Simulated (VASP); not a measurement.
A run of VASP 6.6.1 is set up as follows.

Contents of POSCAR:

```
AcSe
1.0
    0.0000000000      3.1371894564      3.1371894564
    3.1371894564      0.0000000000      3.1371894564
    3.1371894564      3.1371894564      0.0000000000
Ac Se
1 1
Direct
    0.5000000000      0.5000000000      0.5000000000
    0.0000000000      0.0000000000      0.0000000000
```

The input INCAR.step1:

```
SYSTEM = AcSe
PREC     = Accurate       ! precision mode
ENCUT    = 520            ! plane-wave cutoff, eV
ISMEAR   = 0              ! smearing method
SIGMA    = 0.05           ! smearing width, eV
LREAL    = .False.        ! projectors in reciprocal space
LASPH    = .True.         ! aspherical terms in the spheres
NELM     = 100            ! most SCF steps
NBANDS   = 16             ! bands
GGA      = PE             ! functional
ALGO     = Normal         ! electronic algorithm
EDIFF    = 1E-4           ! SCF threshold, eV
LWAVE    = .True.         ! write WAVECAR
LCHARG   = .False.        ! write CHGCAR
```

INCAR.step2

```
SYSTEM = AcSe
PREC     = Accurate       ! precision mode
ENCUT    = 520            ! plane-wave cutoff, eV
EDIFF    = 1E-6           ! SCF threshold, eV
ISMEAR   = 0              ! smearing method
SIGMA    = 0.05           ! smearing width, eV
LREAL    = .False.        ! projectors in reciprocal space
LASPH    = .True.         ! aspherical terms in the spheres
NELM     = 100            ! most SCF steps
ALGO     = Normal         ! electronic algorithm
ISIF     = 2              ! what is computed and relaxed
LWAVE    = .False.        ! write WAVECAR
LCHARG   = .True.         ! write CHGCAR
METAGGA  = R2SCAN         ! meta-GGA
LMIXTAU  = .True.       
LELF     = .True.         ! ELF
LVHAR    = .True.       
NBANDS   = 16             ! bands
ISTART   = 1
```

File KPOINTS:

```
regular mesh
0
Gamma
  10 10 10
  0 0 0
```

Potentials or basis: VASP PAW PBE potentials, release 64 (Ac, Se).

Command:

```bash
$ cat potpaw_PBE.64/Ac/POTCAR potpaw_PBE.64/Se/POTCAR > POTCAR
$ cp INCAR.step1 INCAR
$ mpirun -np 1 vasp_std > vasp.out
$ cp INCAR.step2 INCAR
$ mpirun -np 1 vasp_std > vasp.out
```

Problem. Predict the pressure.

Solution. 1.4 GPa.

Problem. Predict the band gap on the k mesh.

Solution. Zero (an odd number of electrons rules out a gap without spin polarisation).

Caveat: the PAW data sets were made with another functional, which shifts forces and pressure a little; spin-orbit coupling is left out, which moves the levels of the heavy elements; an odd number of electrons without spin polarisation forces a metal; a magnetic or distorted state may lie lower.

Run time: the r2SCAN single point behind this (2 atoms in its input) took 3.6 min of wall time on one MPI rank of Intel Xeon Platinum 8488C (Sapphire Rapids). The host was shared, so the time is rough.
